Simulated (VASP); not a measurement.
Here is a VASP 6.6.1 calculation.

Contents of INCAR:

```
SYSTEM = BaTiO3
PREC     = Accurate       ! precision mode
ENCUT    = 600            ! plane-wave cutoff, eV
EDIFF    = 1E-7           ! SCF threshold, eV
ISMEAR   = 0              ! smearing method
SIGMA    = 0.02           ! smearing width, eV
LREAL    = .False.        ! projectors in reciprocal space
LASPH    = .True.         ! aspherical terms in the spheres
NELM     = 120            ! most SCF steps
ALGO     = Normal         ! electronic algorithm
ISIF     = 4              ! what is computed and relaxed
LWAVE    = .False.        ! write WAVECAR
LCHARG   = .False.        ! write CHGCAR
GGA      = PS             ! functional
IBRION   = 2              ! ionic algorithm
NSW      = 50             ! ionic steps
EDIFFG   = -0.01          ! ionic threshold
GGA_COMPAT= .False.      
NELMIN   = 4
```

File KPOINTS:

```
Automatic mesh
0
Gamma
  8 8 8
  0 0 0
```

The input POSCAR:

```
BaTiO3
1.0
    3.8604905095      0.0000000000      0.0000000000
    0.0000000000      2.7302471001      2.7302667012
    0.0000000000     -2.7302471001      2.7302667012
Ba Ti O
1 1 3
Direct
    0.0000000000     -0.0004300124     -0.0004300124
    0.5000000000      0.5000192988      0.5000192988
    0.0000000000      0.4991325874      0.4991325874
    0.5000000000      0.4991327300      0.9990253963
    0.5000000000      0.9990253963      0.4991327300
```

Potentials or basis: VASP PAW PBE potentials, release 64 (Ba_sv, Ti_sv, O).

The run is started by

```sh
$ cat potpaw_PBE.64/Ba_sv/POTCAR potpaw_PBE.64/Ti_sv/POTCAR potpaw_PBE.64/O/POTCAR > POTCAR
$ mpirun -np 1 vasp_std > vasp.out
```

(1) What does it give for the band gap on the k mesh?

Answers

(1) 1.90 eV (least direct gap 1.91 eV).

Caveat: spin-orbit coupling is left out, which moves the levels of the heavy elements.

Run time: the PBEsol cell relaxation behind this (5 atoms in its input) needed 6.6 min (wall time) on one MPI rank of virtual AMD Turin. The host was shared with other jobs.
